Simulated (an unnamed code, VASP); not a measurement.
## One calculation of ScAl, two programs

File INCAR:

```
  ALGO = Fast
  EDIFF = 1E-7
  ENCUT = 520
  GGA = PS
  ISIF = 2
  ISMEAR = 0
  LASPH = T
  LCHARG = T
  LELF = T
  LREAL = F
  LVHAR = T
  LWAVE = F
  NBANDS = 22
  NELM = 80
  PREC = Accurate
  SIGMA = 0.1
```

File KPOINTS:

```
k-points
0
Gamma
  6 6 6
```

The input POSCAR:

```
ScAl
1.0
    2.2780325582     -5.3478610218      0.0368666424
    2.1011380951      5.2749700996      0.0138306946
    0.0441884418     -0.0082734916      3.7459477945
Sc Al
2 2
Direct
    0.8549726645      0.1138260522      0.2464746998
    0.1320592322      0.8601382153      0.7466630200
    0.5729345011      0.3840009570      0.2397095643
    0.4013030673      0.5775290091      0.7558236362
```

Input for the unnamed code:

```yaml
crystal:
  lattice:
    - [2.2780325582, -5.3478610218, 0.0368666424]
    - [2.1011380951, 5.2749700996, 0.0138306946]
    - [0.0441884418, -0.0082734916, 3.7459477945]
  atoms:
    - { symbol: Sc, position: [0.8549726645, 0.1138260522, 0.2464746998] }
    - { symbol: Sc, position: [0.1320592322, 0.8601382153, 0.74666302] }
    - { symbol: Al, position: [0.5729345011, 0.384000957, 0.2397095643] }
    - { symbol: Al, position: [0.4013030673, 0.5775290091, 0.7558236362] }
basis:
  ecutwfc: 420
kpoints:
  mp_grid: { grid: [6, 6, 6] }
hamiltonian:
  xc: pbesol
scf:
  occupations: { method: gaussian, width: 0.1 }
output:
  forces: true
  stress: true
  eigenvalues: true
```

Change from the starting cell: kmesh displaced: [6, 6, 6] Gamma-centred.

Alike in both runs: task single point; functional PBEsol; k mesh 6 × 6 × 6; occupations gaussian, width 0.1 eV; no spin polarisation.

|  | VASP | unnamed code |
| --- | --- | --- |
| version | VASP 6.6.1 | unnamed code |
| potentials or method | VASP PAW PBE potentials, release 64 (Sc_sv, Al), cutoff 520 eV | scalar-relativistic, plane waves, PAW |
| valence electrons in the cell | 28 | 28 |

The unnamed code gave:

```
gap on the k mesh at the Fermi level (eV)                     : none
pressure (GPa)                                                : -3.2
traceless stress, the component that is largest in VASP (GPa) : -1.77
rms of the force components (eV/Å)                            : 0.293
```

Q: What did VASP give for the same quantities?

A: gap on the k mesh at the Fermi level (eV): none; pressure (GPa): -3.1; traceless stress, the component that is largest in VASP (GPa): -1.78; rms of the force components (eV/Å): 0.294.

VASP's potentials were made for PBE, not for PBEsol. Atom by atom the forces differ by 0.001 eV/Å (rms over components). A gap of «none» marks a metal or a gap that the smearing closes.
